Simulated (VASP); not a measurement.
BaMg7, 8 atoms in the cell. It takes space group P-6m2 (No. 187, hexagonal). Conventional cell: a = 6.943 Å, b = 6.943 Å, c = 5.305 Å, α = 90.00°, β = 90.00°, γ = 120.00°. Within 4.5 Å of Ba (site symmetry -6m2) lie 12 Mg at 3.42 to 3.47 Å. Within 4.4 Å of Mg (site symmetry -6m2) lie 12 Mg at 3.37 to 3.48 Å. Within 4.2 Å of Mg (site symmetry mm2) lie 10 Mg at 3.19 to 3.75 Å and 2 Ba at 3.42 Å. Mg (site symmetry mm2) has 10 Mg at 3.26 to 3.59 Å and 2 Ba at 3.47 Å within 4.3 Å. 

| Item | Value |
| --- | --- |
| Program | VASP 6.6.1 |
| Task | single point |
| Functional | PBE |
| Potentials or basis | VASP PAW PBE potentials, release 64 (Ba_sv, Mg) |
| Cutoff | 520 eV |
| k mesh | 5 × 5 × 5 |
| Occupations | fermi-dirac, width 0.05 eV |
| Spin | no spin polarisation |
| Dipole correction | no |
| Further INCAR settings | ALGO = Normal; EDIFF = 1e-07; NBANDS = 22 |

Potentials or basis: VASP PAW PBE potentials, release 64 (Ba_sv, Mg).

Launch:

```sh
$ cat potpaw_PBE.64/Ba_sv/POTCAR potpaw_PBE.64/Mg/POTCAR > POTCAR
$ mpirun -np 1 vasp_std > vasp.out
```

Hardware: 1 thread of Intel(R) Xeon(R) 6975P-C (Granite Rapids) (shared host).

Q: How long does it take, and how much memory?

A: Run time: 46 s on 1 thread of Intel(R) Xeon(R) 6975P-C (Granite Rapids), on a shared host, peak memory 0.36 GiB. Counts: scf iterations 14, k points 15.
